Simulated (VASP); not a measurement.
## Al24H3NO36: single point with RPBE

System: Al24H3NO36, a slab with vacuum.

```
CELL_PARAMETERS angstrom
9.51800 0.00000 0.00000
-4.75900 8.24283 0.00000
0.00000 0.00000 21.50635
ATOMIC_POSITIONS crystal
Al 0.00000 0.00000 0.21692
Al 0.33636 0.16462 0.30044
Al 0.99466 0.99721 0.35207
Al 0.33333 0.16667 0.11625
Al 0.16667 0.33333 0.19418
Al 0.16587 0.33726 0.31612
Al 0.00000 0.50000 0.21692
Al 0.33417 0.66519 0.30569
Al 0.99747 0.50064 0.36288
Al 0.33333 0.66667 0.11625
Al 0.16667 0.83333 0.19418
Al 0.16581 0.83329 0.31808
Al 0.50000 0.00000 0.21692
Al 0.83207 0.16784 0.30594
Al 0.50062 0.00062 0.36309
Al 0.83333 0.16667 0.11625
Al 0.66667 0.33333 0.19418
Al 0.66349 0.33549 0.31743
Al 0.50000 0.50000 0.21692
Al 0.82662 0.66337 0.30536
Al 0.51723 0.51916 0.39228
Al 0.83333 0.66667 0.11625
Al 0.66667 0.83333 0.19418
Al 0.66192 0.82838 0.31732
O 0.15312 0.00000 0.15521
O 0.00000 0.15312 0.15521
O 0.34688 0.34688 0.15521
O 0.49138 0.17421 0.35802
O 0.33230 0.32861 0.36181
O 0.18127 0.01176 0.35746
O 0.00982 0.33431 0.25815
O 0.16600 0.17653 0.25921
O 0.32028 0.48474 0.25818
O 0.15312 0.50000 0.15521
O 0.00000 0.65312 0.15521
O 0.34688 0.84688 0.15521
O 0.49215 0.66946 0.35699
O 0.32459 0.82075 0.35907
O 0.17799 0.50496 0.35924
O 0.01005 0.83740 0.25996
O 0.16430 0.67656 0.25861
O 0.32199 0.98679 0.25725
O 0.65312 0.00000 0.15521
O 0.50000 0.15312 0.15521
O 0.84688 0.34688 0.15521
O 0.99892 0.17803 0.35887
O 0.82188 0.31997 0.35917
O 0.68008 0.00412 0.35891
O 0.50965 0.33205 0.25665
O 0.66417 0.17587 0.25855
O 0.82283 0.48870 0.25812
O 0.65312 0.50000 0.15521
O 0.50000 0.65312 0.15521
O 0.84688 0.84688 0.15521
O 0.99338 0.67645 0.35925
O 0.82023 0.81655 0.35916
O 0.67362 0.50450 0.35682
O 0.51126 0.83534 0.25811
O 0.66662 0.67996 0.25586
O 0.82834 0.99139 0.26032
N 0.49327 0.48778 0.47558
H 0.29224 0.25844 0.39837
H 0.44667 0.54435 0.50138
H 0.58127 0.48364 0.50087
```

```json
{
  "Program": "VASP 6.6.1",
  "Task": "single point",
  "Functional": "RPBE",
  "Potentials or basis": "VASP PAW PBE potentials, release 64 (Al, O, N, H)",
  "Cutoff": "520 eV",
  "k mesh": "1 × 1 × 1",
  "Occupations": "gaussian, width 0.03 eV",
  "Spin": "no spin polarisation",
  "Dipole correction": "no",
  "Further INCAR settings": "LREAL = Auto; ALGO = Normal; EDIFF = 1e-06; NBANDS = 186; NELMDL = -8"
}
```

The largest force is 6.278 eV/Å.

Forces in eV/Å, atoms in the order of the input:
```
Al  -0.054  0.005 -2.842
Al   0.001 -0.003  0.057
Al  -0.003 -0.010  0.116
Al   0.051  0.036  6.235
Al  -0.064  0.176 -0.810
Al   0.005 -0.005  0.066
Al  -0.073  0.058 -2.300
Al  -0.012  0.006  0.052
Al  -0.001 -0.002  0.174
Al   0.013 -0.005  6.278
Al   0.106 -0.098 -0.654
Al  -0.002  0.007  0.077
Al   0.122 -0.044 -2.431
Al   0.003  0.002  0.064
Al   0.002  0.008  0.176
Al  -0.012  0.030  6.267
Al  -0.008 -0.008 -0.603
Al   0.019 -0.013  0.060
Al  -0.046  0.147 -1.798
Al   0.011  0.007  0.050
Al   0.007  0.015  0.130
Al  -0.060 -0.026  6.256
Al   0.038 -0.219 -0.615
Al   0.001  0.023  0.060
O    1.830  0.469 -1.272
O   -1.311  1.380 -1.271
O   -0.567 -1.975 -1.429
O   -0.029  0.037  0.197
O    0.007 -0.019  0.155
O    0.044  0.004  0.207
O   -0.033 -0.015 -0.007
O    0.019 -0.017 -0.010
O    0.015  0.039 -0.011
O    1.863  0.487 -1.396
O   -1.376  1.477 -1.305
O   -0.527 -1.914 -1.433
O   -0.032  0.001  0.146
O   -0.021 -0.056  0.203
O    0.043  0.012  0.204
O   -0.024 -0.020 -0.009
O    0.026 -0.019 -0.002
O    0.009  0.020 -0.009
O    1.983  0.486 -1.303
O   -1.386  1.337 -1.470
O   -0.515 -1.916 -1.409
O   -0.033  0.041  0.225
O   -0.026 -0.054  0.204
O    0.064  0.005  0.205
O   -0.029  0.002 -0.014
O    0.025 -0.016 -0.003
O    0.010  0.032 -0.008
O    1.944  0.504 -1.492
O   -1.486  1.376 -1.502
O   -0.467 -1.764 -1.390
O   -0.041  0.044  0.207
O   -0.015 -0.043  0.222
O    0.009  0.000  0.144
O   -0.028 -0.010 -0.006
O    0.028 -0.024 -0.009
O   -0.004  0.024 -0.009
N   -0.021 -0.013  0.230
H   -0.012  0.001  0.042
H   -0.015  0.011  0.052
H    0.034 -0.001  0.059
```

Levels at points of the mesh, in eV from the Fermi level:
```
           k point  band 146  band 147  band 148  band 149  band 150  band 151
(0.00, 0.00, 0.00)     -0.38     -0.38     -0.07      0.07      0.49      0.51
```

It took 20 min on 1 thread of Oxide Virtual Turin-like Processor (shared host), peak memory 1.5 GiB.

Caveat: the k points lie up to 0.76 Å⁻¹ apart; there is no dipole correction, which matters where the two faces differ; the PAW data sets were made with another functional, which shifts forces and pressure a little.
